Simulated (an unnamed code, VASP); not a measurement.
**Two plane-wave programs on TiW2**

```xyz
3
Lattice="-1.5872 1.5872 4.7994 1.5872 -1.5872 4.7994 1.5872 1.5872 -4.7994" Properties=species:S:1:pos:R:3 pbc="T T T"
Ti    0.0000    0.0000    4.7994
W     0.0000    0.0000    7.9437
W     0.0000    0.0000    1.6550
```

Alike in both runs: task single point; functional r2SCAN; k mesh 20 × 20 × 20; occupations gaussian, width 0.1 eV; no spin polarisation.

```csv
,VASP,unnamed code
version,VASP 6.6.1,unnamed code
potentials or method,"VASP PAW PBE potentials, release 64 (Ti_sv, W_sv)","scalar-relativistic, plane waves, PAW"
plane-wave cutoff (eV),550,500
valence electrons in the cell,40,40
```

```csv
,VASP,unnamed code,unnamed code less VASP
gap on the k mesh at the Fermi level (eV),none,none,-
pressure (GPa),-2.2,-3.1,-0.96
"traceless stress, the component that is largest in VASP (GPa)",-0.15,-0.09,+0.065
rms of the force components (eV/Å),0.106,0.121,+0.0147
```

VASP's potentials were made for PBE, not for r2SCAN. Atom by atom the forces differ by 0.015 eV/Å (rms over components). A gap of «none» marks a metal or a gap that the smearing closes. With one functional, cell and mesh, what is left measures potentials, basis and numerics.

Neither program's run includes spin-orbit coupling.

Cost of the runs:

|  | VASP | unnamed code |
| --- | --- | --- |
| wall time | not given | 100 s |
| run on | 4 cores (one MPI rank each) | 1 thread |
| processor | virtual AMD Turin | AMD EPYC 9R45 (Zen 5) |
| launch command | `mpirun -np 4 vasp_std > vasp.out` | `dft run input.yaml --threads 1 --pin off --max-ram 3072MiB --backend cpu --events-out ev --progress --plain --runs-dir out` |

Each time is that of a single run on a shared host, so it is rough. A run may also have computed things that aren't shown. The unnamed code was a development build. These times show the scale of the cost.
